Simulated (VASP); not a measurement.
Crystal: Co.

```
CELL_PARAMETERS angstrom
2.45839 0.00000 0.00000
-1.22920 2.12903 0.00000
0.00000 0.00000 3.96069
ATOMIC_POSITIONS crystal
Co 0.33333 0.66667 0.25000
Co 0.66667 0.33333 0.75000
```

Base run:

| Item | Value |
| --- | --- |
| Program | VASP 6.6.1 |
| Functional | PBE |
| Potentials or basis | VASP PAW PBE potentials, release 64 (Co) |
| Cutoff | 520 eV |
| k mesh | 15 × 15 × 8 |
| Occupations | fermi-dirac, width 0.1 eV |
| Spin | no spin polarisation |

Its results: band gap on the k mesh zero (band 9 reaches 11.23 eV, above the bottom of band 10 at 9.68 eV); pressure -0.8 GPa.

Question: The run is repeated on the same cell with these changes: occupations from fermi-dirac, width 0.1 eV to gaussian, width 0.03 eV. What comes out?

Answer: Band gap on the k mesh zero (band 9 reaches 11.21 eV, above the bottom of band 10 at 9.67 eV); pressure -1.9 GPa.

Caveats: the run has no spin polarisation.

Of two timed runs behind this (PBE single point; inputs of 2 atoms), the shorter needed 58 s of wall time and the longer 76 s, on one MPI rank of Intel Xeon 8259CL. Launch command: `mpirun -np 1 vasp_std > vasp.out`. The hosts were shared with other jobs, which can slow a run.
